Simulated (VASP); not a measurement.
# ZnSe (F-43m) in VASP: notebook, part 2 of 2

VASP 6.6.1. The steps go on from the part before.

## Step 4: Single point, PBE0

This run uses another cell than the first one, of 23.21 Å³/atom.

POSCAR

```
ZnSe
1.0
    0.0000000000      2.8525674344      2.8525674344
    2.8525674344      0.0000000000      2.8525674344
    2.8525674344      2.8525674344      0.0000000000
Se Zn
1 1
Direct
    0.7500000000      0.7500000000      0.7500000000
    0.0000000000      0.0000000000      0.0000000000
```

INCAR.step1

```
SYSTEM = ZnSe
PREC = Accurate
ENCUT = 520
EDIFF = 1E-5
ISMEAR = -1
SIGMA = 0.05
LREAL = .False.
LASPH = .True.
NELM = 60
ALGO = Normal
ISIF = 2
LWAVE = .True.
LCHARG = .False.
NBANDS = 16
GGA = PE
```

INCAR.step2

```
SYSTEM = ZnSe
PREC = Accurate
ENCUT = 520
EDIFF = 1E-7
ISMEAR = -1
SIGMA = 0.05
LREAL = .False.
LASPH = .True.
NELM = 60
ALGO = Normal
ISIF = 2
LWAVE = .False.
LCHARG = .False.
GGA = PE
LHFCALC = .True.
AEXX = 0.25
PRECFOCK = Normal
NBANDS = 16
ISTART = 1
```

KPOINTS

```
Automatic mesh
0
Gamma
  4 4 4
  0 0 0
```

Potentials or basis: VASP PAW PBE potentials, release 64 (Se, Zn).

The run is started by

```bash
$ cat potpaw_PBE.64/Se/POTCAR potpaw_PBE.64/Zn/POTCAR > POTCAR
$ cp INCAR.step1 INCAR
$ mpirun -np 1 vasp_std > vasp.out
$ cp INCAR.step2 INCAR
$ mpirun -np 1 vasp_std > vasp.out
```

OUTCAR:

```text
SYSTEM = ZnSe
   PREC = Accurate
   ENCUT = 520
   EDIFF = 1E-7
   ISMEAR = -1
   LREAL = .False.
   LASPH = .True.
   NELM = 60
   ISIF = 2
   GGA = PE
   LHFCALC = .True.
   AEXX = 0.25
   PRECFOCK = Normal
   ISTART = 1

 ion  position               nearest neighbor table
   1  0.750  0.750  0.750-   2 2.47   2 2.47   2 2.47   2 2.47
   2  0.000  0.000  0.000-   1 2.47   1 2.47   1 2.47   1 2.47

  LATTYP: Found a face centered cubic cell.
 ALAT       =     5.7051348688

  Lattice vectors:

 A1 = (   0.0000000000,   2.8525674344,   2.8525674344)
 A2 = (   2.8525674344,   0.0000000000,   2.8525674344)
 A3 = (   2.8525674344,   2.8525674344,   0.0000000000)

Analysis of symmetry for initial positions (statically):
=====================================================================
 Subroutine PRICEL returns:
 Original cell was already a primitive cell.

 Routine SETGRP: Setting up the symmetry group for a
 face centered cubic supercell.

 Subroutine GETGRP returns: Found 24 space group operations
 (whereof 24 operations were pure point group operations)
 out of a pool of 48 trial point group operations.

The static configuration has the point symmetry T_d .

Analysis of symmetry for dynamics (positions and initial velocities):
=====================================================================
 Subroutine PRICEL returns:
 Original cell was already a primitive cell.

 Routine SETGRP: Setting up the symmetry group for a
 face centered cubic supercell.

 Subroutine GETGRP returns: Found 24 space group operations
 (whereof 24 operations were pure point group operations)
 out of a pool of 48 trial point group operations.

The dynamic configuration has the point symmetry T_d .

[... 103 lines left out ...]
  Fermi-wavevector in a.u.,A,eV,Ry     =   1.193767  2.255893 19.389402  1.425081
  Thomas-Fermi vector in A             =   2.329774
   LORBIT       =      0    0 simple, 1 ext, 2 COOP (PROOUT), +10 PAW based schemes
   GGA     = PE    functional components
   LHFCALC =     T    Hartree Fock is set to
   PRECFOCK=normal    Normal, Fast or Accurate (Low or Medium for compatibility)
   ENCUT4O =  -1.0   cutoff for four orbital integrals eV
   NKREDX  =     1    reduce k-point grid by
   NKREDY  =     1    reduce k-point grid by
   NKREDZ  =     1    reduce k-point grid by
   AEXX    =    0.2500 exact exchange contribution
   HFSCREEN=    0.0000 screening length (either q_TF or 0.3 A-1)
   HFSCREENC=   0.0000 screening length for correlation (either q_TF or 0.3 A-1)
   ENCUTFOCK=  -1.0 apply spherical cutoff to Coloumb kernel
   IVDW    =     0    specifies the selected vdW correction
   LEPSILON=     F    determine dielectric tensor
   LRPA    =     F    only Hartree local field effects (RPA)
 non-spin polarized calculation
  energy-cutoff  :      520.00
  volume of cell :       46.42
 maximum number of plane-waves:      1283
 NGX is ok and might be reduce to    30

 number of electron      18.0000019 magnetization

 Free energy of the ion-electron system (eV)
  ---------------------------------------------------
  ext. energy  EPLUGINS =         0.00000000
  ---------------------------------------------------
  free energy    TOTEN  =        -7.95635423 eV

  energy without entropy =       -7.95635423  energy(sigma->0) =       -7.95635423

 E-fermi :   1.5227     XC(G=0):  -7.2807

 val. band max:        0.4253234971   @ k =   0.0000   0.0000   0.0000
 cond. band min:       3.4690402769   @ k =   0.0000   0.0000   0.0000
 fundamental gap:      3.0437167798
 Fermi energy:         1.5226942792

 k-point     1 :       0.0000    0.0000    0.0000
  band No.  band energies     occupation
      1     -13.8570      2.00000
      2      -7.7480      2.00000
      3      -7.7480      2.00000
      4      -7.7480      2.00000
      5      -7.4348      2.00000
      6      -7.4348      2.00000
[... 129 lines left out ...]
      3      -7.5854      2.00000
      4      -7.4690      2.00000
      5      -7.4437      2.00000
      6      -7.1113      2.00000
[... 8 lines left out ...]
     15      16.3544      0.00000
     16      16.5107      0.00000

------------------------ aborting loop because EDIFF is reached ----------------------------------------

  FORCE on cell =-STRESS in cart. coord.  units (eV):
  Direction    XX          YY          ZZ          XY          YZ          ZX
  --------------------------------------------------------------------------------------
  -------------------------------------------------------------------------------------
  Total       -0.0335563     -0.0335563     -0.0335563      0.0000000     -0.0000000      0.0000000
  in kB       -1.1581010     -1.1581010     -1.1581010      0.0000000     -0.0000000      0.0000000
  external PRESSURE =      -1.1581010 kB  Pullay stress =       0.0000000 kB

 VOLUME and BASIS-vectors are now :
 -----------------------------------------------------------------------------
  energy-cutoff  :      520.00
  volume of cell :       46.42
      direct lattice vectors                 reciprocal lattice vectors
     0.000000000  2.852567434  2.852567434    -0.175280694  0.175280694  0.175280694
     2.852567434  0.000000000  2.852567434     0.175280694 -0.175280694  0.175280694
     2.852567434  2.852567434  0.000000000     0.175280694  0.175280694 -0.175280694

 POSITION                                       TOTAL-FORCE (eV/Angst)
 -----------------------------------------------------------------------------------
      4.27885      4.27885      4.27885         0.000000     -0.000000      0.000000
      0.00000      0.00000      0.00000        -0.000000      0.000000     -0.000000
 -----------------------------------------------------------------------------------
    total drift:                               -0.000037     -0.000045     -0.000024

  FREE ENERGIE OF THE ION-ELECTRON SYSTEM (eV)
  ---------------------------------------------------
  free  energy   TOTEN  =        -7.9563542325 eV

  energy  without entropy=       -7.9563542324  energy(sigma->0) =       -7.95635423
```

OUTCAR.step1:

```text
SYSTEM = ZnSe
   PREC = Accurate
   ENCUT = 520
   EDIFF = 1E-5
   ISMEAR = -1
   LREAL = .False.
[... 355 lines left out ...]
      4.27885      4.27885      4.27885         0.000000      0.000000      0.000000
      0.00000      0.00000      0.00000        -0.000000     -0.000000     -0.000000
 -----------------------------------------------------------------------------------
    total drift:                                0.000001      0.000001      0.000001

  FREE ENERGIE OF THE ION-ELECTRON SYSTEM (eV)
  ---------------------------------------------------
  free  energy   TOTEN  =        -5.9646435058 eV

  energy  without entropy=       -5.9646430627  energy(sigma->0) =       -5.96464328
```

It took 4.8 min on 1 thread of Intel Xeon Platinum 8488C (Sapphire Rapids), shared host; peak memory 0.18 GiB.

Results:

| Item | Value |
| --- | --- |
| Free energy | -7.9564 eV |
| Pressure | -0.1 GPa |
| Band gap on the k mesh | 3.04 eV |

Caveat: the k points lie up to 0.48 Å⁻¹ apart; the PAW data sets were made with another functional, which shifts forces and pressure a little.

## Step 5: Overview

```csv
cell,gap on the mesh (eV),pressure (GPa)
"a = 3.953 Å, angles 60.0°, 2 atoms",3.33,4.2
"a = 3.981 Å, angles 60.0°, 2 atoms",3.23,2.6
"a = 4.034 Å, angles 60.0°, 2 atoms",3.04,-0.1
```

Alike in all rows: task single point; level PBE0; potentials or basis VASP PAW PBE potentials, release 64 (Se, Zn); no spin polarisation; k mesh 4 × 4 × 4; cutoff (eV) 520; smearing fermi-dirac 0.05 eV.

Caveats: all runs use coarse meshes; the PAW data sets were made with another functional, which shifts forces and pressure a little.

Absolute energies hang on the potentials; compare differences alone.
